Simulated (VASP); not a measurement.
Set up this calculation in VASP 6.6.1, as the native input.

```yaml
Task: single point
Functional: r2SCAN
Potentials_or_basis: VASP PAW PBE potentials, release 64 (Al)
Cutoff: 520 eV
k_mesh: 9 × 9 × 16
Occupations: gaussian, width 0.1 eV
Spin: no spin polarisation
Dipole_correction: no
Further_INCAR_settings: ALGO = Normal; EDIFF = 1e-07; NBANDS = 10; ISYM = 0
```

Al:

```xyz
2
Lattice="3.8493 0.0000 0.0000 0.0000 3.8493 0.0000 -1.9246 0.0000 2.0859" Properties=species:S:1:pos:R:3 pbc="T T T"
Al    0.0000    0.0000    0.0000
Al    1.9246    1.9246    0.0000
```

These files were run (other wordings do the same):

POSCAR

```
Al
1.0
    3.8492788677      0.0000000000      0.0000000000
    0.0000000000      3.8492788677      0.0000000000
   -1.9246394338      0.0000000000      2.0859145648
Al
2
Direct
    0.0000000000      0.0000000000      0.0000000000
    0.5000000000      0.5000000000      0.0000000000
```

INCAR.step1

```
PREC = Accurate
ENCUT = 520
ISMEAR = 0
SIGMA = 0.1
LREAL = F
LASPH = T
NELM = 60
ISYM = 0
NBANDS = 10
GGA = PE
ALGO = Normal
EDIFF = 1E-4
LWAVE = T
LCHARG = F
```

INCAR.step2

```
PREC = Accurate
ENCUT = 520
EDIFF = 1E-7
ISMEAR = 0
SIGMA = 0.1
LREAL = F
LASPH = T
NELM = 60
ALGO = Normal
ISIF = 2
LWAVE = F
LCHARG = T
METAGGA = R2SCAN
LMIXTAU = T
LELF = T
LVHAR = T
ISYM = 0
NBANDS = 10
ISTART = 1
```

KPOINTS

```
Automatic mesh
0
Gamma
  9 9 16
```

Potentials or basis: VASP PAW PBE potentials, release 64 (Al).

The run is started by

```sh
$ cat potpaw_PBE.64/Al/POTCAR > POTCAR
$ cp INCAR.step1 INCAR
$ mpirun -np 1 vasp_std > vasp.out
$ cp INCAR.step2 INCAR
$ mpirun -np 1 vasp_std > vasp.out
```

Results of the run:

```
Pressure               : 3.2 GPa
Band gap on the k mesh : zero (bands 3 and 4 overlap by 11.43 eV)
```

Caveat: the cell stands under pressure; the PAW data sets were made with another functional, which shifts forces and pressure a little.

Wall time 10 min on 1 thread of Intel(R) Xeon(R) Platinum 8488C (Sapphire Rapids), on a shared host, peak memory 0.28 GiB.
